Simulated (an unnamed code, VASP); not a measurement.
# KZr4As3: VASP beside the unnamed code

```xyz
8
Lattice="2.1533 3.7296 0.0000 -2.1533 3.7296 0.0000 0.0000 -2.4864 11.5288" Properties=species:S:1:pos:R:3 pbc="T T T"
Zr    0.0000    0.0000    3.0844
Zr    0.0000    4.9728    8.4444
Zr    0.0000    0.0000   10.4247
Zr    0.0000    4.9728    1.1041
As    0.0000    0.0000    7.8770
As    0.0000    4.9728    3.6517
As    0.0000    0.0000    0.0000
K     0.0000    2.4864    5.7644
```

Alike in both runs: task relaxation of cell and atoms; functional PBEsol; k mesh 5 × 5 × 5; no spin polarisation.

|  | VASP | unnamed code |
| --- | --- | --- |
| version | VASP 6.6.1 | unnamed code |
| potentials or method | VASP PAW PBE potentials, release 64 (Zr_sv, As, K_sv) | PAW plane waves |
| plane-wave cutoff (eV) | 600 | 420 |
| occupations | fermi-dirac, width 0.1 eV | fermi-dirac |
| valence electrons in the cell | 72 | 102 |

|  | VASP | unnamed code | unnamed code less VASP |
| --- | --- | --- | --- |
| gap on the k mesh at the Fermi level, each at its own relaxed structure (eV) | none | none | - |
| relaxed volume (Å³/atom) | 25.07 | 25.01 | -0.062 |
| relaxed length of the cell vector where the two differ most in proportion (Å) | 4.373 | 4.369 | -0.0036 |

VASP's potentials were made for PBE, not for PBEsol. A gap of «none» marks a metal or a gap that the smearing closes. VASP's potentials hold 72 valence electrons a cell and the unnamed code's 102, so a difference there can come from the potentials and not from the codes. The unnamed code's warnings: structure snapped to symmetry.

Cost of the runs:

|  | VASP | unnamed code |
| --- | --- | --- |
| wall time | not given | 110 s |
| run on | 1 core | 1 thread |
| processor | AMD EPYC 7R13 (Zen 3) | Arm Neoverse V2 |
| launch command | `mpirun -np 1 vasp_std > vasp.out` | `dft run input.yaml --threads 1 --pin off --max-ram 2560MiB --backend cpu --events-out ev --progress --plain --runs-dir out` |

Each time is that of a single run on a shared host, so it is rough. The unnamed code's time covers its whole relaxation, of 8 steps. The unnamed code was a development build.
